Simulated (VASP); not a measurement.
# Al in VASP: a series of runs

Runs on Al. Level: PBE. Tasks: single point, relaxation of the atoms.

Everything below comes from runs of VASP 6.6.1. Logs are shortened: lines on timing, memory, paths and dates and some standing lists are left out, and cuts for length are marked.

**1. The cell of the first run**

The cell holds a slab with vacuum, 3 atoms: a = 2.857 Å, b = 2.857 Å, c = 17.041 Å, α = 90.00°, β = 90.00°, γ = 90.00°.

**2. Single point, PBE**

INCAR reads:

```
SYSTEM = Al
PREC = Accurate
ENCUT = 400
EDIFF = 1E-6
ISMEAR = -1
SIGMA = 0.08
LREAL = .FALSE.
LASPH = .TRUE.
NELM = 120
ALGO = Normal
ISIF = 2
LWAVE = .FALSE.
LCHARG = .FALSE.
LDIPOL = .TRUE.
IDIPOL = 3
DIPOL = 0.5 0.5 0.500
GGA = PE
NBANDS = 12
GGA_COMPAT = .FALSE.
NELMDL = -8
```

KPOINTS reads:

```
Automatic mesh
0
G
  14 14 1
  0 0 0
```

POSCAR reads:

```
Al
1.0
    2.8574853682      0.0000000000      0.0000000000
    0.0000000000      2.8574853682      0.0000000000
    0.0000000000      0.0000000000     17.0411000000
Al
3
Direct
    0.0000000000      0.0000000000      0.3773564991
    0.5000000000      0.5000000000      0.4999999997
    0.0000000000      0.0000000000      0.6226435011
```

Potentials or basis: VASP PAW PBE potentials, release 64 (Al).

On the command line:

```
$ cat potpaw_PBE.64/Al/POTCAR > POTCAR
$ mpirun -np 1 vasp_std > vasp.out
```

OUTCAR:

```text
SYSTEM = Al
   PREC = Accurate
   ENCUT = 400
   EDIFF = 1E-6
   ISMEAR = -1
   LREAL = .FALSE.
   LASPH = .TRUE.
   NELM = 120
   ISIF = 2
   GGA = PE
   NELMDL = -8

 ion  position               nearest neighbor table
   1  0.000  0.000  0.377-   2 2.91   2 2.91   2 2.91   2 2.91
   2  0.500  0.500  0.500-   1 2.91   1 2.91   1 2.91   1 2.91   3 2.91   3 2.91   3 2.91   3 2.91

   3  0.000  0.000  0.623-   2 2.91   2 2.91   2 2.91   2 2.91

  LATTYP: Found a simple tetragonal cell.
 ALAT       =     2.8574853682
 C/A-ratio  =     5.9636700820

  Lattice vectors:

 A1 = (   2.8574853682,   0.0000000000,   0.0000000000)
 A2 = (   0.0000000000,   2.8574853682,   0.0000000000)
 A3 = (   0.0000000000,   0.0000000000,  17.0411000000)

Analysis of symmetry for initial positions (statically):
=====================================================================
 Subroutine PRICEL returns:
 Original cell was already a primitive cell.

 Routine SETGRP: Setting up the symmetry group for a
 simple tetragonal supercell.

 Subroutine GETGRP returns: Found 16 space group operations
 (whereof 16 operations were pure point group operations)
 out of a pool of 16 trial point group operations.

The static configuration has the point symmetry D_4h.

Analysis of symmetry for dynamics (positions and initial velocities):
=====================================================================
 Subroutine PRICEL returns:
 Original cell was already a primitive cell.

 Routine SETGRP: Setting up the symmetry group for a
 simple tetragonal supercell.

 Subroutine GETGRP returns: Found 16 space group operations
 (whereof 16 operations were pure point group operations)
 out of a pool of 16 trial point group operations.

The dynamic configuration has the point symmetry D_4h.

 Subroutine INISYM returns: Found 16 space group operations
 (whereof 16 operations are pure point group operations),
 and found     1 'primitive' translations

----------------------------------------------------------------------------------------

                                     Primitive cell

  volume of cell :     139.1444

  direct lattice vectors                    reciprocal lattice vectors
     2.857485368  0.000000000  0.000000000     0.349958047  0.000000000  0.000000000
     0.000000000  2.857485368  0.000000000     0.000000000  0.349958047  0.000000000
     0.000000000  0.000000000 17.041100000     0.000000000  0.000000000  0.058681658

  length of vectors
     2.857485368  2.857485368 17.041100000     0.349958047  0.349958047  0.058681658

  position of ions in fractional coordinates (direct lattice)
     0.000000000  0.000000000  0.377356499
     0.500000000  0.500000000  0.500000000
     0.000000000  0.000000000  0.622643501

  ion indices of the primitive-cell ions
   primitive index   ion index
                 1           1
                 2           2
                 3           3

----------------------------------------------------------------------------------------

 KPOINTS: Automatic mesh

Automatic generation of k-mesh.
 Grid dimensions read from file:
 generate k-points for:   14   14    1

 Generating k-lattice:

  Cartesian coordinates                     Fractional coordinates (reciprocal lattice)
     0.024997003  0.000000000  0.000000000     0.071428571  0.000000000  0.000000000
     0.000000000  0.024997003  0.000000000     0.000000000  0.071428571  0.000000000
     0.000000000  0.000000000  0.058681658     0.000000000  0.000000000  1.000000000

  Length of vectors
     0.024997003  0.024997003  0.058681658

  Shift w.r.t. Gamma in fractional coordinates (k-lattice)
     0.000000000  0.000000000  0.000000000

 Subroutine IBZKPT returns following result:
 ===========================================

 Found     36 irreducible k-points:

 Following reciprocal coordinates:
            Coordinates               Weight
  0.000000  0.000000  0.000000      1.000000
  0.071429  0.000000  0.000000      4.000000
  0.142857  0.000000  0.000000      4.000000
  0.214286  0.000000  0.000000      4.000000
  0.285714  0.000000  0.000000      4.000000
  0.357143  0.000000  0.000000      4.000000
[... 16 lines left out ...]
  0.285714  0.214286  0.000000      8.000000
  0.357143  0.214286  0.000000      8.000000
 [... further k-points ...]
   k-points           NKPTS =     36   k-points in BZ     NKDIM =     36   number of bands    NBANDS=     12
   number of dos      NEDOS =    301   number of ions     NIONS =      3
   total plane-waves  NPLWV =  44800
   dimension x,y,z NGX =    20 NGY =   20 NGZ =  112
   dimension x,y,z NGXF=    40 NGYF=   40 NGZF=  224
   ions per type =               3
   NGX,Y,Z   is equivalent  to a cutoff of  11.64, 11.64, 10.93 a.u.
   NGXF,Y,Z  is equivalent  to a cutoff of  23.27, 23.27, 21.85 a.u.
 SYSTEM =  Al
   PREC   = accura    normal or accurate (medium, high low for compatibility)
   ISTART =      0    job   : 0-new  1-cont  2-samecut
   ICHARG =      2    charge: 1-file 2-atom 10-const
   ISPIN  =      1    spin polarized calculation?
   LNONCOLLINEAR =      F non collinear calculations
   LSORBIT =      F    spin-orbit coupling
   LASPH  =      T    aspherical Exc in radial PAW
   ENCUT  =  400.0 eV  29.40 Ry    5.42 a.u.   4.66  4.66 27.79*2*pi/ulx,y,z
   NELM   =    120;   NELMIN=  2; NELMDL= -8     # of ELM steps
   EDIFF  = 0.1E-05   stopping-criterion for ELM
   LREAL  =      F    real-space projection
   EDIFFG = 0.1E-04   stopping-criterion for IOM
   NSW    =      0    number of steps for IOM
   IBRION =     -1    ionic relax: 0-MD 1-quasi-New 2-CG
   NFREE  =      0    steps in history (QN), initial steepest desc. (CG)
   ISIF   =      2    stress and relaxation
   ISYM   =      2    0-nonsym 1-usesym 2-fastsym
   POTIM  = 0.5000    time-step for ionic-motion
   TEBEG  =    0.0;   TEEND  =   0.0 temperature during run
   PSTRESS=    0.0 pullay stress
   NELECT =       9.0000    total number of electrons
   NUPDOWN=      -1.0000    fix difference up-down
   EMIN   =  10.00;   EMAX   =-10.00  energy-range for DOS
   EFERMI =   0.00;   METHOD = LEGACY
   ISMEAR =    -1;   SIGMA  =   0.08  broadening in eV -4-tet -1-fermi 0-gaus
   EFERMI_NEDOS =   21; number of points for ismear=-14 and -15
   IALGO  =     38    algorithm
   IMIX   =      4    mixing-type and parameters
     AMIX     =   0.40;   BMIX     =  1.00
     AMIX_MAG =   1.60;   BMIX_MAG =  1.00
  volume/ion in A,a.u.               =      46.38       313.00
  Fermi-wavevector in a.u.,A,eV,Ry     =   0.657154  1.241841  5.875694  0.431851
  Thomas-Fermi vector in A             =   1.728572
   LORBIT       =      0    0 simple, 1 ext, 2 COOP (PROOUT), +10 PAW based schemes
   GGA     = PE    functional components
   LHFCALC =     F    Hartree Fock is set to
   AEXX    =    0.0000 exact exchange contribution
   IVDW    =     0    specifies the selected vdW correction
   LEPSILON=     F    determine dielectric tensor
   LRPA    =     F    only Hartree local field effects (RPA)
 non-spin polarized calculation
  energy-cutoff  :      400.00
  volume of cell :      139.14
 maximum number of plane-waves:      2581
 NGX is ok and might be reduce to    20

 dipolmoment           0.000000      0.000000     -0.000000 electrons x Angstroem

 number of electron       9.0000000 magnetization

 dipolmoment           0.000000      0.000000      0.000000 electrons x Angstroem

 Free energy of the ion-electron system (eV)
  ---------------------------------------------------
  ext. energy  EPLUGINS =         0.00000000
  ---------------------------------------------------
  free energy    TOTEN  =       -10.29647360 eV

  energy without entropy =      -10.27362333  energy(sigma->0) =      -10.28504847

 E-fermi :   0.0772     XC(G=0):  -4.8238

 val. band max:        0.0401706403   @ k =   0.5000   0.2143   0.0000
 cond. band min:       0.0873701451   @ k =   0.5000   0.5000   0.0000
 fundamental gap:      0.0471995047
 Fermi energy:         0.0771848136

 k-point     1 :       0.0000    0.0000    0.0000
  band No.  band energies     occupation
      1     -10.0394      2.00000
      2      -7.9197      2.00000
      3      -4.7304      2.00000
      4      -1.7403      2.00000
      5       2.0176      0.00000
      6       4.0322      0.00000
      7       4.4095      0.00000
      8       6.3148      0.00000
      9       6.6252      0.00000
     10       6.6252      0.00000
     11       6.7674      0.00000
     12       6.8798      0.00000

 k-point     2 :       0.0714    0.0000    0.0000
  band No.  band energies     occupation
      1      -9.9473      2.00000
      2      -7.8286      2.00000
      3      -4.6399      2.00000
      4      -1.6542      2.00000
      5       2.1029      0.00000
      6       4.1240      0.00000
      7       4.4804      0.00000
      8       4.6258      0.00000
      9       6.5245      0.00000
     10       6.7046      0.00000
     11       6.8544      0.00000
     12       6.9895      0.00000

 k-point     3 :       0.1429    0.0000    0.0000
  band No.  band energies     occupation
      1      -9.6714      2.00000
      2      -7.5556      2.00000
      3      -4.3689      2.00000
      4      -1.3966      2.00000
      5       2.2832      0.00000
      6       2.7065      0.00000
      7       4.3854      0.00000
      8       4.6064      0.00000
      9       4.7803      0.00000
     10       6.9429      0.00000
     11       7.1044      0.00000
     12       7.2494      0.00000
[... 286 lines left out ...]
 k-point    23 :       0.2857    0.2143    0.0000
  band No.  band energies     occupation
      1      -7.7543      2.00000
      2      -5.6591      2.00000
      3      -2.4931      2.00000
      4      -0.4440      1.99704
      5       0.3774      0.04581
      6       1.5857      0.00000
      7       2.3747      0.00000
      8       4.1352      0.00000
      9       4.4546      0.00000
     10       4.7226      0.00000
     11       6.3190      0.00000
     12       6.6789      0.00000

 k-point    24 :       0.3571    0.2143    0.0000
  band No.  band energies     occupation
      1      -6.9408      2.00000
      2      -4.8549      2.00000
      3      -2.0082      2.00000
      4      -1.7048      2.00000
      5      -0.0177      1.53194
      6       1.2168      0.00000
      7       3.0607      0.00000
      8       3.0871      0.00000
      9       5.0715      0.00000
     10       5.1077      0.00000
     11       6.1916      0.00000
     12       7.1509      0.00000

 [... further k-points ...]

------------------------ aborting loop because EDIFF is reached ----------------------------------------

 vacuum level on the upper side and lower side of the slab       (xc-potential included)        -0.164        -0.164

  FORCE on cell =-STRESS in cart. coord.  units (eV):
  Direction    XX          YY          ZZ          XY          YZ          ZX
  --------------------------------------------------------------------------------------
  -------------------------------------------------------------------------------------
  Total       -2.0080672     -2.0080672     -0.0078498      0.0000000      0.0000000      0.0000000
  in kB      -23.1218813    -23.1218813     -0.0903870      0.0000000      0.0000000      0.0000000
  external PRESSURE =     -15.4447165 kB  Pullay stress =       0.0000000 kB

 VOLUME and BASIS-vectors are now :
 -----------------------------------------------------------------------------
  energy-cutoff  :      400.00
  volume of cell :      139.14
      direct lattice vectors                 reciprocal lattice vectors
     2.857485368  0.000000000  0.000000000     0.349958047  0.000000000  0.000000000
     0.000000000  2.857485368  0.000000000     0.000000000  0.349958047  0.000000000
     0.000000000  0.000000000 17.041100000     0.000000000  0.000000000  0.058681658

 POSITION                                       TOTAL-FORCE (eV/Angst)
 -----------------------------------------------------------------------------------
      0.00000      0.00000      6.43057         0.000000      0.000000      0.000299
      1.42874      1.42874      8.52055        -0.000000     -0.000000      0.000000
      0.00000      0.00000     10.61053        -0.000000     -0.000000     -0.000299
 -----------------------------------------------------------------------------------
    total drift:                                0.000000     -0.000000      0.000000

  FREE ENERGIE OF THE ION-ELECTRON SYSTEM (eV)
  ---------------------------------------------------
  free  energy   TOTEN  =       -10.2964736034 eV

  energy  without entropy=      -10.2736233332  energy(sigma->0) =      -10.28504847

 vacuum level on the upper side and lower side of the slab         4.371         4.371
```

It took 40 s on 1 thread of Intel Xeon (Emerald Rapids), shared host; peak memory 0.2 GiB.

What came out:

| Property | Result |
| --- | --- |
| Free energy | -10.2965 eV |
| Band gap on the k mesh | zero (an odd number of electrons rules out a gap without spin polarisation) |

**3. Relaxation of the atoms, PBE**

INCAR reads:

```
  ALGO = Normal
  DIPOL = 0.5 0.5 0.500
  EDIFF = 1E-7
  EDIFFG = -0.01
  ENCUT = 450
  GGA = PE
  GGA_COMPAT = F
  IBRION = 2
  IDIPOL = 3
  ISIF = 2
  ISMEAR = -1
  LASPH = T
  LCHARG = F
  LDIPOL = T
  LREAL = F
  LWAVE = F
  NELM = 120
  NELMDL = -8
  NELMIN = 4
  NSW = 60
  PREC = Accurate
  SIGMA = 0.08
```

KPOINTS reads:

```
k-points
0
Gamma
  14 14 1
```

POSCAR reads:

```
Al
1.0
    2.8574853682      0.0000000000      0.0000000000
    0.0000000000      2.8574853682      0.0000000000
    0.0000000000      0.0000000000     17.0411000000
Al
3
Direct
    0.0000000000      0.0000000000      0.3814309357
    0.5000000000      0.5000000000      0.5000000000
    0.0000000000      0.0000000000      0.6185690643
```

Potentials or basis: VASP PAW PBE potentials, release 64 (Al).

On the command line:

```
$ cat potpaw_PBE.64/Al/POTCAR > POTCAR
$ mpirun -np 1 vasp_std > vasp.out
```

Run time: 1.9 min. Hardware: 1 thread of Intel Xeon (Emerald Rapids), shared host; peak memory 0.21 GiB.

The run converged. Its results:

* Free energy: -10.2971 eV
* Energy gained by relaxing: 4.8 meV/atom
* Ionic steps: 5
* Largest force after relaxing: 0.005 eV/Å
* Band gap on the k mesh: zero (an odd number of electrons rules out a gap without spin polarisation)

Forces in eV/Å, atoms in the order of the input:
```
Al   0.000  0.000 -0.005
Al   0.000  0.000  0.000
Al   0.000  0.000  0.005
```

Step by step:
```tsv
step	energy change (eV)	largest force (eV/Å)	pressure (GPa)
1	0.0000	0.2109	-0.96
2	-0.0040	0.1781	-1.05
3	-0.0120	0.0868	-1.31
4	-0.0110	0.1087	-1.77
5	-0.0145	0.0047	-1.53
```

Final structure:
```yaml
crystal:
  lattice:
    - [2.85749, 0.00000, 0.00000]
    - [0.00000, 2.85749, 0.00000]
    - [0.00000, 0.00000, 17.04110]
  atoms:
    - { symbol: Al, position: [0.00000, 0.00000, 0.37745] }
    - { symbol: Al, position: [0.50000, 0.50000, 0.50000] }
    - { symbol: Al, position: [0.00000, 0.00000, 0.62255] }
```

Levels at points of the mesh, in eV from the Fermi level:
| k point | band 2 | band 3 | band 4 | band 5 | band 6 | band 7 |
| --- | --- | --- | --- | --- | --- | --- |
| (0.00, 0.00, 0.00) | -8.00 | -4.80 | -1.81 | 1.95 | 3.96 | 4.35 |
| (0.50, 0.00, 0.00) | -5.62 | -3.70 | -3.50 | -0.82 | -0.04 | 1.94 |
| (0.50, 0.50, 0.00) | -1.96 | -0.74 | -0.40 | 0.01 | 0.01 | 1.47 |

The gap in the log of VASP goes by the Fermi energy; the results here count the filled bands.